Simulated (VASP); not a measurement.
**As: electric field gradients with PBE**

Crystal: As.

```
As
1.0
    -1.67268    1.67268    1.67268
     1.67268   -1.67268    1.67268
     1.67268    1.67268   -1.67268
As
1
Cartesian
  0.0000 0.0000 0.0000
```

This cell differs from its parent crystal: volume scaled by 0.98.

```yaml
Program: VASP 6.6.1
Task: electric field gradients
Functional: PBE
Potentials_or_basis: VASP PAW PBE potentials, release 64 (As)
Cutoff: 520 eV
k_mesh: 16 × 16 × 16
Occupations: fermi-dirac, width 0.05 eV
Spin: no spin polarisation
Dipole_correction: no
Further_INCAR_settings: ALGO = Normal; EDIFF = 1e-08; NBANDS = 8
```

```yaml
Pressure: 1.7 GPa
```

Levels at points of the mesh, in eV from the Fermi level:
```csv
k point,band 1,band 2,band 3,band 4,band 5
"(0.00, 0.00, 0.00)",-15.13,6.13,6.13,6.13,13.21
"(0.50, 0.00, 0.00)",-10.27,-6.52,2.07,4.52,7.88
"(0.50, 0.50, 0.50)",-6.49,-2.18,-2.18,-2.18,3.73
```

Run time: 25 s on 1 thread of Intel Xeon 8259CL (shared host), peak memory 0.15 GiB.

Caveat: without QUAD_EFG the Cq values of the log hold for a quadrupole moment of 1 mb, not for the nuclei.
